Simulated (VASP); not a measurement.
Wanted: the native input for a VASP 6.6.1 run.

- Task: single point
- Functional: PBE
- Potentials or basis: VASP PAW PBE potentials, release 64 (Mg, Nb_sv, O)
- Cutoff: 520 eV
- k mesh: 4 × 10 × 6
- Occupations: gaussian, width 0.02 eV
- Spin: no spin polarisation
- Dipole correction: no
- Further INCAR settings: ALGO = Normal; EDIFF = 1e-07; NBANDS = 65

The structure of MgNb2O4 lies in POSCAR:

```
MgNb2O4
1.0
   11.2283926881      0.0000000000      0.0000000000
    0.0000000000      3.0267805711      0.0000000000
    0.0000000000      0.0000000000      5.1335023340
Mg Nb O
2 4 8
Direct
    0.5000000000      0.0000000000      0.0000000000
    0.0000000000      0.0000000000      0.0000000000
    0.2500000000      0.5000000000      0.1600736754
    0.2500000000      0.0000000000      0.6531981919
    0.7500000000      0.0000000000      0.3468018081
    0.7500000000      0.5000000000      0.8399263246
    0.3646360732      0.0000000000      0.3099574266
    0.1353639268      0.0000000000      0.3099574266
    0.1269294552      0.5000000000      0.8405119377
    0.3730705448      0.5000000000      0.8405119377
    0.6269294552      0.5000000000      0.1594880623
    0.8730705448      0.5000000000      0.1594880623
    0.6353639268      0.0000000000      0.6900425734
    0.8646360732      0.0000000000      0.6900425734
```

One way to write it, as run:

INCAR

```
PREC = Accurate
ENCUT = 520
EDIFF = 1E-7
ISMEAR = 0
SIGMA = 0.02
LREAL = False
LASPH = True
NELM = 100
ALGO = Normal
ISIF = 2
LWAVE = False
LCHARG = False
GGA = PE
NBANDS = 65
```

KPOINTS

```
Automatic mesh
0
Gamma
  4 10 6
```

Potentials or basis: VASP PAW PBE potentials, release 64 (Mg, Nb_sv, O).

Command:

```sh
$ cat potpaw_PBE.64/Mg/POTCAR potpaw_PBE.64/Nb_sv/POTCAR potpaw_PBE.64/O/POTCAR > POTCAR
$ mpirun -np 1 vasp_std > vasp.out
```

It gave:

| Property | Result |
| --- | --- |
| Pressure | -12.4 GPa |
| Largest force | 0.018 eV/Å |
| Band gap on the k mesh | 0.96 eV (least direct gap 1.29 eV) |

Caveat: the cell stands under tension.

Wall time 26 min on 1 thread of Oxide Virtual Turin-like Processor (shared host), peak memory 0.65 GiB.
